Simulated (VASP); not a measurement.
# GeSb2Te4 (R3m) in VASP: single point with PBE

Aim: the single point of GeSb2Te4 with PBE.

Program: VASP 6.6.1. These are calculated values, not measurements. Logs are shortened: lines on timing, memory, paths and dates and some standing lists are left out, and cuts for length are marked.

### 1 The cell of the first run

Symmetry: R3m, No. 160, trigonal system. The conventional cell has a = 4.298 Å, b = 4.298 Å, c = 43.141 Å, α = 90.00°, β = 90.00°, γ = 120.00°. Within 3.8 Å of Ge (site symmetry 3m) lie 6 Te at 2.85 to 3.49 Å. Sb (site symmetry 3m) has 6 Te at 3.01 to 3.22 Å within 4.0 Å. Within 4.0 Å of Sb (site symmetry 3m) lie 6 Te at 3.03 to 3.17 Å. Te (site symmetry 3m) has 3 Ge at 2.85 Å and 3 Te at 3.92 Å within 4.0 Å. Within 4.0 Å of Te (site symmetry 3m) lie 3 Sb at 3.01 Å and 3 Te at 3.92 Å. Within 4.6 Å of Te (site symmetry 3m) lie 6 Sb at 3.17 to 3.22 Å and 12 Te at 4.30 to 4.50 Å. Within 4.0 Å of Te (site symmetry 3m) lie 3 Sb at 3.03 Å and 3 Ge at 3.49 Å.

### 2 Single point, PBE (the distance across one plane changed)

INCAR reads:

```
SYSTEM = GeSb2Te4
  PREC = Accurate
  ENCUT = 520
  EDIFF = 1E-6
  ISMEAR = 0
  SIGMA = 0.03
  LREAL = .FALSE.
  LASPH = .TRUE.
  NELM = 100
  ALGO = Normal
  ISIF = 2
  LWAVE = .FALSE.
  LCHARG = .TRUE.
  GGA = PE
  LELF = .TRUE.
  LVHAR = .TRUE.
  NBANDS = 33
  ISYM = 0
```

KPOINTS reads:

```
Automatic mesh
0
G
  9 9 3
  0 0 0
```

POSCAR reads:

```
GeSb2Te4
1.0
   -4.2977010893      0.0000000000      0.0000000000
   -2.1488505447     -3.7219183212      0.0000000000
    2.1488505447      1.2406394404     14.3802728042
Ge Sb Te
1 2 4
Direct
    0.5659188264      0.5659188264      0.9061064793
    0.4231175337      0.4231175337      0.4777026012
    0.9965383303      0.9965383303      0.1979649909
    0.8665870330      0.8665870330      0.8081110989
    0.1294298582      0.1294298582      0.5966395745
    0.7089687811      0.7089687811      0.3352563432
    0.2893970205      0.2893970205      0.0765410616
```

Potentials or basis: VASP PAW PBE potentials, release 64 (Ge_d, Sb, Te).

Started as:

```bash
cat potpaw_PBE.64/Ge_d/POTCAR potpaw_PBE.64/Sb/POTCAR potpaw_PBE.64/Te/POTCAR > POTCAR
mpirun -np 1 vasp_std > vasp.out
```

OUTCAR:

```text
SYSTEM = GeSb2Te4
   PREC = Accurate
   ENCUT = 520
   EDIFF = 1E-6
   ISMEAR = 0
   LREAL = .FALSE.
   LASPH = .TRUE.
   NELM = 100
   ISIF = 2
   GGA = PE
   ISYM = 0

 ion  position               nearest neighbor table
   1  0.566  0.566  0.906-   4 2.85   4 2.85   4 2.85
   2  0.423  0.423  0.478-   5 3.01   5 3.01   5 3.01   6 3.22   6 3.22   6 3.22
   3  0.997  0.997  0.198-   7 3.03   7 3.03   7 3.03   6 3.17   6 3.17   6 3.17
   4  0.867  0.867  0.808-   1 2.85   1 2.85   1 2.85
   5  0.129  0.129  0.597-   2 3.01   2 3.01   2 3.01
   6  0.709  0.709  0.335-   3 3.17   3 3.17   3 3.17   2 3.22   2 3.22   2 3.22
   7  0.289  0.289  0.077-   3 3.03   3 3.03   3 3.03

IMPORTANT INFORMATION: All symmetrisations will be switched off!
NOSYMM: (Re-)initialisation of all symmetry stuff for point group C_1.

----------------------------------------------------------------------------------------

                                     Primitive cell

  volume of cell :     230.0224

  direct lattice vectors                    reciprocal lattice vectors
    -4.297701089  0.000000000  0.000000000    -0.232682539  0.134339326  0.023179903
    -2.148850545 -3.721918321  0.000000000     0.000000000 -0.268678653  0.023179903
     2.148850545  1.240639440 14.380272804     0.000000000  0.000000000  0.069539710

  length of vectors
     4.297701089  4.297701089 14.592771869     0.269676707  0.269676707  0.069539710

  position of ions in fractional coordinates (direct lattice)
     0.565918826  0.565918826  0.906106479
     0.423117534  0.423117534  0.477702601
     0.996538330  0.996538330  0.197964991
     0.866587033  0.866587033  0.808111099
     0.129429858  0.129429858  0.596639575
     0.708968781  0.708968781  0.335256343
     0.289397020  0.289397020  0.076541062

  ion indices of the primitive-cell ions
   primitive index   ion index
                 1           1
                 2           2
                 3           3
                 4           4
                 5           5
                 6           6
                 7           7

----------------------------------------------------------------------------------------

 KPOINTS: Automatic mesh

Automatic generation of k-mesh.
 Grid dimensions read from file:
 generate k-points for:    9    9    3

 Generating k-lattice:

  Cartesian coordinates                     Fractional coordinates (reciprocal lattice)
    -0.025853615  0.014926592  0.002575545     0.111111111  0.000000000 -0.000000000
     0.000000000 -0.029853184  0.002575545     0.000000000  0.111111111 -0.000000000
     0.000000000  0.000000000  0.023179903     0.000000000  0.000000000  0.333333333

  Length of vectors
     0.029964079  0.029964079  0.023179903

  Shift w.r.t. Gamma in fractional coordinates (k-lattice)
     0.000000000  0.000000000  0.000000000

 -----------------------------------------------------------------------------
|                                                                             |
|           W    W    AA    RRRRR   N    N  II  N    N   GGGG   !!!           |
|           W    W   A  A   R    R  NN   N  II  NN   N  G    G  !!!           |
|           W    W  A    A  R    R  N N  N  II  N N  N  G       !!!           |
|           W WW W  AAAAAA  RRRRR   N  N N  II  N  N N  G  GGG   !            |
|           WW  WW  A    A  R   R   N   NN  II  N   NN  G    G                |
|           W    W  A    A  R    R  N    N  II  N    N   GGGG   !!!           |
|                                                                             |
|     Your reciprocal lattice and k-lattice belong to different lattice       |
|     classes:                                                                |
|                                                                             |
|        The reciprocal lattice is rhombohedral (trigonal),                   |
|        whereas your k-lattice is base-centered monoclinic.                  |
|                                                                             |
|     Results are often still useful ...                                      |
|                                                                             |
 -----------------------------------------------------------------------------

 WARNING: IBZKPT: internal override: KBLOWUP is changed to .FALSE.
      ... skipping the blow-up phase ...

 Subroutine IBZKPT returns following result:
 ===========================================

 Found    122 irreducible k-points:

 Following reciprocal coordinates:
            Coordinates               Weight
  0.000000  0.000000  0.000000      1.000000
  0.111111  0.000000  0.000000      2.000000
  0.222222  0.000000  0.000000      2.000000
  0.333333 -0.000000  0.000000      2.000000
  0.444444  0.000000  0.000000      2.000000
  0.000000  0.111111  0.000000      2.000000
[... 16 lines left out ...]
 -0.111111  0.222222 -0.000000      2.000000
  0.000000  0.333333  0.000000      2.000000
 [... further k-points ...]
   k-points           NKPTS =    122   k-points in BZ     NKDIM =    122   number of bands    NBANDS=     33
   number of dos      NEDOS =    301   number of ions     NIONS =      7
   total plane-waves  NPLWV = 114688
   dimension x,y,z NGX =    32 NGY =   32 NGZ =  112
   dimension x,y,z NGXF=    64 NGYF=   64 NGZF=  224
   ions per type =               1   2   4
   NGX,Y,Z   is equivalent  to a cutoff of  12.38, 12.38, 12.76 a.u.
   NGXF,Y,Z  is equivalent  to a cutoff of  24.76, 24.76, 25.52 a.u.
 SYSTEM =  GeSb2Te4
   PREC   = accura    normal or accurate (medium, high low for compatibility)
   ISTART =      0    job   : 0-new  1-cont  2-samecut
   ICHARG =      2    charge: 1-file 2-atom 10-const
   ISPIN  =      1    spin polarized calculation?
   LNONCOLLINEAR =      F non collinear calculations
   LSORBIT =      F    spin-orbit coupling
   LASPH  =      T    aspherical Exc in radial PAW
   ENCUT  =  520.0 eV  38.22 Ry    6.18 a.u.   7.99  7.99 27.13*2*pi/ulx,y,z
   NELM   =    100;   NELMIN=  2; NELMDL= -5     # of ELM steps
   EDIFF  = 0.1E-05   stopping-criterion for ELM
   LREAL  =      F    real-space projection
   EDIFFG = 0.1E-04   stopping-criterion for IOM
   NSW    =      0    number of steps for IOM
   IBRION =     -1    ionic relax: 0-MD 1-quasi-New 2-CG
   NFREE  =      0    steps in history (QN), initial steepest desc. (CG)
   ISIF   =      2    stress and relaxation
   ISYM   =      0    0-nonsym 1-usesym 2-fastsym
   POTIM  = 0.5000    time-step for ionic-motion
   TEBEG  =    0.0;   TEEND  =   0.0 temperature during run
   PSTRESS=    0.0 pullay stress
   NELECT =      48.0000    total number of electrons
   NUPDOWN=      -1.0000    fix difference up-down
   EMIN   =  10.00;   EMAX   =-10.00  energy-range for DOS
   EFERMI =   0.00;   METHOD = LEGACY
   ISMEAR =     0;   SIGMA  =   0.03  broadening in eV -4-tet -1-fermi 0-gaus
   EFERMI_NEDOS =   21; number of points for ismear=-14 and -15
   IALGO  =     38    algorithm
   IMIX   =      4    mixing-type and parameters
     AMIX     =   0.40;   BMIX     =  1.00
     AMIX_MAG =   1.60;   BMIX_MAG =  1.00
  volume/ion in A,a.u.               =      32.86       221.75
  Fermi-wavevector in a.u.,A,eV,Ry     =   0.971028  1.834977 12.828876  0.942896
  Thomas-Fermi vector in A             =   2.101212
   LORBIT       =      0    0 simple, 1 ext, 2 COOP (PROOUT), +10 PAW based schemes
   GGA     = PE    functional components
   LHFCALC =     F    Hartree Fock is set to
   AEXX    =    0.0000 exact exchange contribution
   IVDW    =     0    specifies the selected vdW correction
   LEPSILON=     F    determine dielectric tensor
   LRPA    =     F    only Hartree local field effects (RPA)
 non-spin polarized calculation
 Gauss-broadening in eV      SIGMA  =   0.03
  energy-cutoff  :      520.00
  volume of cell :      230.02
 maximum number of plane-waves:      6218
   NGX = 15   NGY = 15   NGZ = 55

 number of electron      47.9999998 magnetization

 Free energy of the ion-electron system (eV)
  ---------------------------------------------------
  ext. energy  EPLUGINS =         0.00000000
  ---------------------------------------------------
  free energy    TOTEN  =       -26.09732635 eV

  energy without entropy =      -26.09732635  energy(sigma->0) =      -26.09732635

 E-fermi :   5.8454     XC(G=0):  -9.0834

 val. band max:        5.6613952002   @ k =   0.1111   0.0000   0.0000
 cond. band min:       6.0313606243   @ k =   0.4444   0.4444   0.0000
 fundamental gap:      0.3699654240
 Fermi energy:         5.8454402934

 k-point     1 :       0.0000    0.0000    0.0000
  band No.  band energies     occupation
      1     -19.0592      2.00000
      2     -19.0592      2.00000
      3     -19.0500      2.00000
      4     -19.0499      2.00000
      5     -19.0472      2.00000
      6      -7.3684      2.00000
[... 25 lines left out ...]
     32       7.9336      0.00000
     33       7.9336      0.00000

 k-point     2 :       0.1111    0.0000    0.0000
  band No.  band energies     occupation
      1     -19.0594      2.00000
      2     -19.0589      2.00000
      3     -19.0501      2.00000
      4     -19.0499      2.00000
      5     -19.0470      2.00000
      6      -7.2595      2.00000
[... 25 lines left out ...]
     32       8.0745      0.00000
     33       8.2746      0.00000

 k-point     3 :       0.2222    0.0000    0.0000
  band No.  band energies     occupation
      1     -19.0598      2.00000
      2     -19.0584      2.00000
      3     -19.0504      2.00000
      4     -19.0499      2.00000
      5     -19.0466      2.00000
      6      -6.9407      2.00000
[... 25 lines left out ...]
     32       8.5319      0.00000
     33       9.0068      0.00000

 k-point     4 :       0.3333   -0.0000    0.0000
  band No.  band energies     occupation
      1     -19.0604      2.00000
      2     -19.0577      2.00000
      3     -19.0507      2.00000
      4     -19.0499      2.00000
      5     -19.0461      2.00000
      6      -6.4438      2.00000
[... 673 lines left out ...]
     32       9.5257      0.00000
     33       9.7143      0.00000

 k-point    23 :      -0.1111    0.2222   -0.0000
  band No.  band energies     occupation
      1     -19.0601      2.00000
      2     -19.0580      2.00000
      3     -19.0506      2.00000
      4     -19.0499      2.00000
      5     -19.0463      2.00000
      6      -6.6362      2.00000
[... 25 lines left out ...]
     32       8.9134      0.00000
     33       9.4175      0.00000

 k-point    24 :       0.0000    0.3333    0.0000
  band No.  band energies     occupation
      1     -19.0604      2.00000
      2     -19.0577      2.00000
      3     -19.0507      2.00000
      4     -19.0499      2.00000
      5     -19.0461      2.00000
      6      -6.4438      2.00000
[... 25 lines left out ...]
     32       8.8927      0.00000
     33       9.0746      0.00000

 [... further k-points ...]
[... 5 lines left out ...]
  --------------------------------------------------------------------------------------
  -------------------------------------------------------------------------------------
  Total       -0.2642343     -0.2632133     -0.6193231     -0.0008807     -0.0003969     -0.0006896
  in kB       -1.8404737     -1.8333624     -4.3137773     -0.0061344     -0.0027645     -0.0048031
  external PRESSURE =      -2.6625378 kB  Pullay stress =       0.0000000 kB

 VOLUME and BASIS-vectors are now :
 -----------------------------------------------------------------------------
  energy-cutoff  :      520.00
  volume of cell :      230.02
      direct lattice vectors                 reciprocal lattice vectors
    -4.297701089  0.000000000  0.000000000    -0.232682539  0.134339326  0.023179903
    -2.148850545 -3.721918321  0.000000000     0.000000000 -0.268678653  0.023179903
     2.148850545  1.240639440 14.380272804     0.000000000  0.000000000  0.069539710

 POSITION                                       TOTAL-FORCE (eV/Angst)
 -----------------------------------------------------------------------------------
     -1.70114     -0.98215     13.03006         0.000556      0.000321      0.125709
     -1.70114     -0.98215      6.86949        -0.000180     -0.000104     -0.041790
     -5.99884     -3.46343      2.84679         0.000141      0.000081     -0.062014
     -3.84999     -2.22279     11.62086         0.000054      0.000031      0.028666
      0.44771      0.25849      8.57984        -0.000122     -0.000070      0.004270
     -3.84999     -2.22279      4.82108        -0.000164     -0.000095      0.020702
     -1.70114     -0.98215      1.10068        -0.000285     -0.000164     -0.075543
 -----------------------------------------------------------------------------------
    total drift:                                0.000541      0.000312      0.000090

  FREE ENERGIE OF THE ION-ELECTRON SYSTEM (eV)
  ---------------------------------------------------
  free  energy   TOTEN  =       -26.0973263540 eV

  energy  without entropy=      -26.0973263540  energy(sigma->0) =      -26.09732635
```

Wall time 6.7 min (1 thread of AMD EPYC 9R45 (Zen 5), shared host); peak memory 0.91 GiB.

Results:

| Quantity | Value |
| --- | --- |
| Free energy | -26.0973 eV |
| Pressure | -0.3 GPa |
| Largest force | 0.126 eV/Å |
| Band gap on the k mesh | 0.37 eV (least direct gap 0.40 eV) |

Forces on the atoms (eV/Å):
```
Ge   0.001  0.000  0.126
Sb   0.000  0.000 -0.042
Sb   0.000  0.000 -0.062
Te   0.000  0.000  0.029
Te   0.000  0.000  0.004
Te   0.000  0.000  0.021
Te   0.000  0.000 -0.076
```

Levels at points of the mesh, in eV from the valence-band top:
| k point | band 20 | band 21 | band 22 | band 23 | band 24 | band 25 | band 26 | band 27 | band 28 | band 29 |
| --- | --- | --- | --- | --- | --- | --- | --- | --- | --- | --- |
| (0.00, 0.00, 0.00) | -1.37 | -1.23 | -1.23 | -1.01 | -0.11 | 0.39 | 0.55 | 0.55 | 1.40 | 1.40 |

Caveat: the cell differs from its parent crystal (the distance across one plane changed); spin-orbit coupling is left out, which moves the levels of the heavy elements; this functional lacks dispersion, which binds layers or chains, so the pressure and a relaxed spacing across them are unreliable.
